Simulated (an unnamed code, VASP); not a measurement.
One calculation of Na5TlW2Cl2O8, two programs

```
Na Tl W Cl O
1.0
     7.51810    0.00000    0.00000
     0.00000    7.51810    0.00000
     0.00000    0.00000    5.36000
Na Tl W Cl O
5 1 2 2 8
Direct
  0.49242 0.00758 0.35192
  0.00758 0.49242 0.64808
  0.75000 0.25000 0.00000
  0.25000 0.25000 0.00000
  0.25000 0.75000 0.00000
  0.75000 0.75000 0.00000
  0.00771 0.00771 0.50000
  0.49229 0.49229 0.50000
  0.48207 0.01793 0.83014
  0.01793 0.48207 0.16986
  0.80333 0.02371 0.32880
  0.48559 0.31454 0.27845
  0.18546 0.01441 0.27845
  0.47629 0.69667 0.32880
  0.31454 0.48559 0.72155
  0.01441 0.18546 0.72155
  0.69667 0.47629 0.67120
  0.02371 0.80333 0.67120
```

Alike in both runs: functional PBE; k mesh 3 × 3 × 4; occupations fermi-dirac, width 0.02 eV; no spin polarisation.

The unnamed code relaxed the structure, and its values are those at the end. VASP's run is a single point on that final structure, the one shown.

```csv
,VASP,unnamed code
version,VASP 6.6.1,unnamed code
potentials or method,"VASP PAW PBE potentials, release 64 (Na_pv, Tl_d, W_sv, Cl, O)","plane-wave PAW, scalar-relativistic"
plane-wave cutoff (eV),520,420
valence electrons in the cell,138,148
```

|  | VASP | unnamed code | unnamed code less VASP |
| --- | --- | --- | --- |
| gap on the k mesh at the Fermi level (eV) | 3.57 | 3.57 | +0.001 |
| pressure (GPa) | 4.6 | 3.7 | -0.93 |
| rms of the force components (eV/Å) | 0.153 | 0.002 | -0.1514 |

One of these differences is far larger than is usual between the two programs; its cause wasn't traced. VASP's potentials hold 138 valence electrons a cell and the unnamed code's 148, so a difference there can come from the potentials and not from the codes. The unnamed code's warnings: stress scf threshold loose.

Spin-orbit coupling is off throughout.

How long it took:

|  | unnamed code | VASP |
| --- | --- | --- |
| wall time | 77 s | not given |
| run on | 2 threads | 1 core |
| processor | Arm Neoverse V2 | Intel Xeon Platinum 8488C (Sapphire Rapids) |
| launch command | `dft run input.yaml --threads 2 --pin off --max-ram 5120MiB --backend cpu --events-out ev --progress --plain --runs-dir out` | `mpirun -np 1 vasp_std > vasp.out` |

Each time is that of a single run on a host shared with other jobs, which can slow it. The unnamed code's time covers its whole relaxation, of 6 steps. The unnamed code was a development build.
